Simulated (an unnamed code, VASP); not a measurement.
# CsCl: VASP beside the unnamed code

```
CELL_PARAMETERS angstrom
0.18246 3.60356 3.60356
3.60356 0.18246 3.60356
3.60356 3.60356 0.18246
ATOMIC_POSITIONS crystal
Cs 0.00000 0.00000 0.00000
Cl 0.50000 0.50000 0.50000
```

Alike in both runs: task single point; functional r2SCAN; k mesh 6 × 6 × 6; occupations gaussian, width 0.05 eV; no spin polarisation.

|  | VASP | unnamed code |
| --- | --- | --- |
| version | VASP 6.6.1 | unnamed code |
| potentials or method | VASP PAW PBE potentials, release 64 (Cs_sv, Cl), cutoff 520 eV | scalar-relativistic, plane waves, PAW |
| valence electrons in the cell | 16 | 16 |

```csv
,VASP,unnamed code,unnamed code less VASP
gap on the k mesh at the Fermi level (eV),5.42,5.43,+0.014
least direct gap on the mesh (eV),5.43,5.44,+0.016
pressure (GPa),-0.1,-0.1,-0.01
"traceless stress, the component that is largest in VASP (GPa)",-0.20,-0.20,0.000
```

VASP's potentials were made for PBE, not for r2SCAN.

Neither program's run includes spin-orbit coupling.

Time and hardware:

|  | VASP | unnamed code |
| --- | --- | --- |
| wall time | not given | 7.5 s |
| run on | 1 core | 1 thread |
| processor | Intel Xeon 6975P-C (Granite Rapids) | Arm Neoverse V1 |
| launch command | `mpirun -np 1 vasp_std > vasp.out` | `dft run input.yaml --threads 1 --pin off --max-ram 2560MiB --backend cpu --events-out ev --progress --plain --runs-dir out` |

Each time is that of a single run on a host shared with other jobs, which can slow it. A time includes anything else that the run computed. The unnamed code was a development build.
